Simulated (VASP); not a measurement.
A run of VASP 6.6.1 is set up as follows.

INCAR

```
SYSTEM = ZnO
PREC = Accurate
ENCUT = 520
EDIFF = 1E-6
ISMEAR = 0
SIGMA = 0.02
LREAL = .FALSE.
LASPH = .TRUE.
NELM = 120
ALGO = Normal
ISIF = 2
LWAVE = .FALSE.
LCHARG = .FALSE.
LDIPOL = .TRUE.
IDIPOL = 3
DIPOL = 0.5 0.5 0.500
GGA = PE
IVDW = 12
NBANDS = 16
GGA_COMPAT = .FALSE.
NELMDL = -8
```

File KPOINTS:

```
Automatic mesh
0
G
  9 9 1
  0 0 0
```

File POSCAR:

```
ZnO
1.0
    3.2330000000      0.0000000000      0.0000000000
   -1.6165000000      2.7998601304      0.0000000000
    0.0000000000      0.0000000000     28.0000000000
Zn O
1 1
Direct
    0.3333333333      0.6666666667      0.5025535714
    0.6666666667      0.3333333333      0.4974464286
```

Potentials or basis: VASP PAW PBE potentials, release 64 (Zn, O).

The run is started by

```console
$ cat potpaw_PBE.64/Zn/POTCAR potpaw_PBE.64/O/POTCAR > POTCAR
$ mpirun -np 1 vasp_std > vasp.out
```

(1) Predict the largest force.

(2) Predict the band gap on the k mesh.

(3) Estimate the dispersion energy per atom.

Results:

(1) 0.346 eV/Å.

(2) 1.62 eV.

(3) -0.084 eV.

Cost: the PBE+D3(BJ) single point behind this (2 atoms in its input) took 2.2 min of wall time on one MPI rank of Intel Xeon (Emerald Rapids). The host was shared with other jobs, which can slow a run.
